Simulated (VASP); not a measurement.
A run of VASP 6.6.1 is set up as follows.

The input INCAR:

```
SYSTEM = MgF2
PREC = Accurate ; ENCUT = 600
EDIFF = 1E-6 ; ISMEAR = -1
SIGMA = 0.08 ; LREAL = .False.
LASPH = .True. ; NELM = 120
ALGO = Normal ; ISIF = 2
LWAVE = .False. ; LCHARG = .False.
GGA = PE ; NBANDS = 15
GGA_COMPAT = .False.
```

Contents of KPOINTS:

```
Automatic mesh
0
Gamma
  11 11 11
  0 0 0
```

The input POSCAR:

```
MgF2
1.0
    0.0000000000      2.4483884130      2.4483884130
    2.4483884130      0.0000000000      2.4483884130
    2.4483884130      2.4483884130      0.0000000000
Mg F
1 2
Direct
    0.0000000000      0.0000000000      0.0000000000
    0.2500000000      0.2500000000      0.2500000000
    0.7500000000      0.7500000000      0.7500000000
```

Potentials or basis: VASP PAW PBE potentials, release 64 (Mg, F).

The run is started by

```sh
$ cat potpaw_PBE.64/Mg/POTCAR potpaw_PBE.64/F/POTCAR > POTCAR
$ mpirun -np 1 vasp_std > vasp.out
```

(1) Estimate the band gap on the k mesh.

(2) Predict the pressure.

## Answers

(1) 6.58 eV (least direct gap 7.26 eV).

(2) 6.2 GPa.

Caveat: the cell stands under pressure; an odd mesh through Γ misses points on the zone boundary, where band edges can lie.

The PBE single point behind this (3 atoms in its input) took 42 s of wall time on one MPI rank of Intel Xeon 8259CL. The host was shared, so the time is rough.
